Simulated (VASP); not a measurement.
# Y in VASP: a series of runs

The runs below take Y through single point, relaxation of cell and atoms, with PBE.

All numbers are computed with VASP 6.6.1; they aren't measurements. Logs are shortened: lines on timing, memory, paths and dates and some standing lists are left out, and cuts for length are marked.

## Step 1: The cell of the first run

Symmetry: Fm-3m, No. 225, cubic system. Conventional cell: a = 5.060 Å, b = 5.060 Å, c = 5.060 Å, α = 90.00°, β = 90.00°, γ = 90.00°. Y (site symmetry m-3m) has 12 Y at 3.58 Å within 4.7 Å.

The cell was generated, and may not be a known phase.

## Step 2: Single point, PBE

INCAR reads:

```
SYSTEM = Y
PREC = Accurate
ENCUT = 520
EDIFF = 1E-6
ISMEAR = 0
SIGMA = 0.1
LREAL = .False.
LASPH = .True.
NELM = 100
ALGO = Fast
ISIF = 2
LWAVE = .False.
LCHARG = .True.
GGA = PE
LELF = .True.
LVHAR = .True.
NBANDS = 12
```

KPOINTS reads:

```
Automatic mesh
0
Gamma
  18 18 18
  0 0 0
```

POSCAR reads:

```
Y
1.0
    0.0000000000      2.5301657102      2.5301657102
    2.5301657102      0.0000000000      2.5301657102
    2.5301657102      2.5301657102      0.0000000000
Y
1
Direct
    0.5000000000      0.5000000000      0.5000000000
```

Potentials or basis: VASP PAW PBE potentials, release 64 (Y_sv).

On the command line:

```sh
$ cat potpaw_PBE.64/Y_sv/POTCAR > POTCAR
$ mpirun -np 1 vasp_std > vasp.out
```

OUTCAR:

```text
SYSTEM = Y
   PREC = Accurate
   ENCUT = 520
   EDIFF = 1E-6
   ISMEAR = 0
   LREAL = .False.
   LASPH = .True.
   NELM = 100
   ISIF = 2
   GGA = PE

 ion  position               nearest neighbor table
   1  0.500  0.500  0.500-

  LATTYP: Found a face centered cubic cell.
 ALAT       =     5.0603314204

  Lattice vectors:

 A1 = (   0.0000000000,   2.5301657102,   2.5301657102)
 A2 = (   2.5301657102,   0.0000000000,   2.5301657102)
 A3 = (   2.5301657102,   2.5301657102,   0.0000000000)

Analysis of symmetry for initial positions (statically):
=====================================================================
 Subroutine PRICEL returns:
 Original cell was already a primitive cell.

 Routine SETGRP: Setting up the symmetry group for a
 face centered cubic supercell.

 Subroutine GETGRP returns: Found 48 space group operations
 (whereof 48 operations were pure point group operations)
 out of a pool of 48 trial point group operations.

The static configuration has the point symmetry O_h .

Analysis of symmetry for dynamics (positions and initial velocities):
=====================================================================
 Subroutine PRICEL returns:
 Original cell was already a primitive cell.

 Routine SETGRP: Setting up the symmetry group for a
 face centered cubic supercell.

 Subroutine GETGRP returns: Found 48 space group operations
 (whereof 48 operations were pure point group operations)
 out of a pool of 48 trial point group operations.

The dynamic configuration has the point symmetry O_h .

 Subroutine INISYM returns: Found 48 space group operations
 (whereof 48 operations are pure point group operations),
 and found     1 'primitive' translations

----------------------------------------------------------------------------------------

                                     Primitive cell

  volume of cell :      32.3949

  direct lattice vectors                    reciprocal lattice vectors
     0.000000000  2.530165710  2.530165710    -0.197615515  0.197615515  0.197615515
     2.530165710  0.000000000  2.530165710     0.197615515 -0.197615515  0.197615515
     2.530165710  2.530165710  0.000000000     0.197615515  0.197615515 -0.197615515

  length of vectors
     3.578194662  3.578194662  3.578194662     0.342280112  0.342280112  0.342280112

  position of ions in fractional coordinates (direct lattice)
     0.500000000  0.500000000  0.500000000

  ion indices of the primitive-cell ions
   primitive index   ion index
                 1           1

----------------------------------------------------------------------------------------

 KPOINTS: Automatic mesh

Automatic generation of k-mesh.
 Grid dimensions read from file:
 generate k-points for:   18   18   18

 Generating k-lattice:

  Cartesian coordinates                     Fractional coordinates (reciprocal lattice)
    -0.010978640  0.010978640  0.010978640     0.055555556  0.000000000  0.000000000
     0.010978640 -0.010978640  0.010978640     0.000000000  0.055555556  0.000000000
     0.010978640  0.010978640 -0.010978640     0.000000000  0.000000000  0.055555556

  Length of vectors
     0.019015562  0.019015562  0.019015562

  Shift w.r.t. Gamma in fractional coordinates (k-lattice)
     0.000000000  0.000000000  0.000000000

 Subroutine IBZKPT returns following result:
 ===========================================

 Found    195 irreducible k-points:

 Following reciprocal coordinates:
            Coordinates               Weight
  0.000000  0.000000  0.000000      1.000000
  0.055556  0.000000  0.000000      8.000000
  0.111111  0.000000  0.000000      8.000000
  0.166667  0.000000  0.000000      8.000000
  0.222222  0.000000  0.000000      8.000000
  0.277778  0.000000  0.000000      8.000000
[... 16 lines left out ...]
 -0.277778  0.055556  0.000000     24.000000
 -0.222222  0.055556  0.000000     24.000000
 [... further k-points ...]
   k-points           NKPTS =    195   k-points in BZ     NKDIM =    195   number of bands    NBANDS=     12
   number of dos      NEDOS =    301   number of ions     NIONS =      1
   total plane-waves  NPLWV =  21952
   dimension x,y,z NGX =    28 NGY =   28 NGZ =   28
   dimension x,y,z NGXF=    56 NGYF=   56 NGZF=   56
   ions per type =               1
   NGX,Y,Z   is equivalent  to a cutoff of  13.01, 13.01, 13.01 a.u.
   NGXF,Y,Z  is equivalent  to a cutoff of  26.02, 26.02, 26.02 a.u.
 SYSTEM =  Y
   PREC   = accura    normal or accurate (medium, high low for compatibility)
   ISTART =      0    job   : 0-new  1-cont  2-samecut
   ICHARG =      2    charge: 1-file 2-atom 10-const
   ISPIN  =      1    spin polarized calculation?
   LNONCOLLINEAR =      F non collinear calculations
   LSORBIT =      F    spin-orbit coupling
   LASPH  =      T    aspherical Exc in radial PAW
   ENCUT  =  520.0 eV  38.22 Ry    6.18 a.u.   6.65  6.65  6.65*2*pi/ulx,y,z
   NELM   =    100;   NELMIN=  2; NELMDL= -5     # of ELM steps
   EDIFF  = 0.1E-05   stopping-criterion for ELM
   LREAL  =      F    real-space projection
[... 7 lines left out ...]
   TEBEG  =    0.0;   TEEND  =   0.0 temperature during run
   PSTRESS=    0.0 pullay stress
   NELECT =      11.0000    total number of electrons
   NUPDOWN=      -1.0000    fix difference up-down
   EMIN   =  10.00;   EMAX   =-10.00  energy-range for DOS
   EFERMI =   0.00;   METHOD = LEGACY
   ISMEAR =     0;   SIGMA  =   0.10  broadening in eV -4-tet -1-fermi 0-gaus
   EFERMI_NEDOS =   21; number of points for ismear=-14 and -15
   IALGO  =     68    algorithm
   IMIX   =      4    mixing-type and parameters
     AMIX     =   0.40;   BMIX     =  1.00
     AMIX_MAG =   1.60;   BMIX_MAG =  1.00
  volume/ion in A,a.u.               =      32.39       218.61
  Fermi-wavevector in a.u.,A,eV,Ry     =   1.142124  2.158302 17.748096  1.304448
  Thomas-Fermi vector in A             =   2.278823
   LORBIT       =      0    0 simple, 1 ext, 2 COOP (PROOUT), +10 PAW based schemes
   GGA     = PE    functional components
   LHFCALC =     F    Hartree Fock is set to
   AEXX    =    0.0000 exact exchange contribution
   IVDW    =     0    specifies the selected vdW correction
   LEPSILON=     F    determine dielectric tensor
   LRPA    =     F    only Hartree local field effects (RPA)
 non-spin polarized calculation
 RMM-DIIS sequential band-by-band and
 Gauss-broadening in eV      SIGMA  =   0.10
  energy-cutoff  :      520.00
  volume of cell :       32.39
 maximum number of plane-waves:       895
   NGX = 13   NGY = 13   NGZ = 13

 number of electron      11.0000000 magnetization

 Free energy of the ion-electron system (eV)
  ---------------------------------------------------
  ext. energy  EPLUGINS =         0.00000000
  ---------------------------------------------------
  free energy    TOTEN  =        -6.41144742 eV

  energy without entropy =       -6.40415424  energy(sigma->0) =       -6.40780083

 E-fermi :   3.1216     XC(G=0):  -9.4772

 val. band max:        3.1191656082   @ k =  -0.4444   0.2222   0.1111
 cond. band min:       3.1317779945   @ k =   0.3333   0.2222   0.0000
 fundamental gap:      0.0126123863
 Fermi energy:         3.1215697739

 k-point     1 :       0.0000    0.0000    0.0000
  band No.  band energies     occupation
      1     -39.5483      2.00000
      2     -19.2429      2.00000
      3     -19.2429      2.00000
      4     -19.2429      2.00000
      5      -1.6436      2.00000
      6       4.9131      0.00000
      7       4.9131      0.00000
      8       4.9131      0.00000
      9       6.9300      0.00000
     10       6.9300      0.00000
     11      12.1016      0.00000
     12      15.3860      0.00000

 k-point     2 :       0.0556    0.0000    0.0000
  band No.  band energies     occupation
      1     -39.5463      2.00000
      2     -19.2612      2.00000
      3     -19.2452      2.00000
      4     -19.2452      2.00000
      5      -1.5658      2.00000
      6       4.8233      0.00000
      7       4.9504      0.00000
      8       4.9504      0.00000
      9       6.8872      0.00000
     10       6.8872      0.00000
     11      12.2834      0.00000
     12      14.9900      0.00000

 k-point     3 :       0.1111    0.0000    0.0000
  band No.  band energies     occupation
      1     -39.5406      2.00000
      2     -19.3136      2.00000
      3     -19.2518      2.00000
      4     -19.2518      2.00000
      5      -1.3382      2.00000
      6       4.5874      0.00000
      7       5.0476      0.00000
      8       5.0476      0.00000
      9       6.7886      0.00000
     10       6.7886      0.00000
     11      12.7637      0.00000
     12      14.2435      0.00000
[... 286 lines left out ...]
 k-point    23 :      -0.2778    0.0556    0.0000
  band No.  band energies     occupation
      1     -39.5045      2.00000
      2     -19.6190      2.00000
      3     -19.3113      2.00000
      4     -19.2861      2.00000
      5       0.2175      2.00000
      6       3.6445      0.00000
      7       4.9866      0.00000
      8       5.1343      0.00000
      9       6.8825      0.00000
     10       7.5346      0.00000
     11      11.9384      0.00000
     12      14.2871      0.00000

 k-point    24 :      -0.2222    0.0556    0.0000
  band No.  band energies     occupation
      1     -39.5158      2.00000
      2     -19.5234      2.00000
      3     -19.2977      2.00000
      4     -19.2727      2.00000
      5      -0.2917      2.00000
      6       3.8479      0.00000
      7       5.1069      0.00000
      8       5.2491      0.00000
      9       6.5465      0.00000
     10       7.1838      0.00000
     11      12.4876      0.00000
     12      14.5708      0.00000

 [... further k-points ...]
[... 5 lines left out ...]
  --------------------------------------------------------------------------------------
  -------------------------------------------------------------------------------------
  Total       -0.0191611     -0.0191611     -0.0191611      0.0000000      0.0000000      0.0000000
  in kB       -0.9476647     -0.9476647     -0.9476647      0.0000000      0.0000000      0.0000000
  external PRESSURE =      -0.9476647 kB  Pullay stress =       0.0000000 kB

 VOLUME and BASIS-vectors are now :
 -----------------------------------------------------------------------------
  energy-cutoff  :      520.00
  volume of cell :       32.39
      direct lattice vectors                 reciprocal lattice vectors
     0.000000000  2.530165710  2.530165710    -0.197615515  0.197615515  0.197615515
     2.530165710  0.000000000  2.530165710     0.197615515 -0.197615515  0.197615515
     2.530165710  2.530165710  0.000000000     0.197615515  0.197615515 -0.197615515

 POSITION                                       TOTAL-FORCE (eV/Angst)
 -----------------------------------------------------------------------------------
      2.53017      2.53017      2.53017         0.000000      0.000000     -0.000000
 -----------------------------------------------------------------------------------
    total drift:                                0.000000      0.000000      0.000000

  FREE ENERGIE OF THE ION-ELECTRON SYSTEM (eV)
  ---------------------------------------------------
  free  energy   TOTEN  =        -6.4114474211 eV

  energy  without entropy=       -6.4041542401  energy(sigma->0) =       -6.40780083
```

Run time: 40 s. Hardware: 1 thread of Intel Xeon 6975P-C (Granite Rapids), shared host; peak memory 0.23 GiB.

What came out:

- Free energy: -6.4114 eV
- Pressure: -0.1 GPa
- Band gap on the k mesh: zero (an odd number of electrons rules out a gap without spin polarisation)

(Continued in part 2 of 2.)
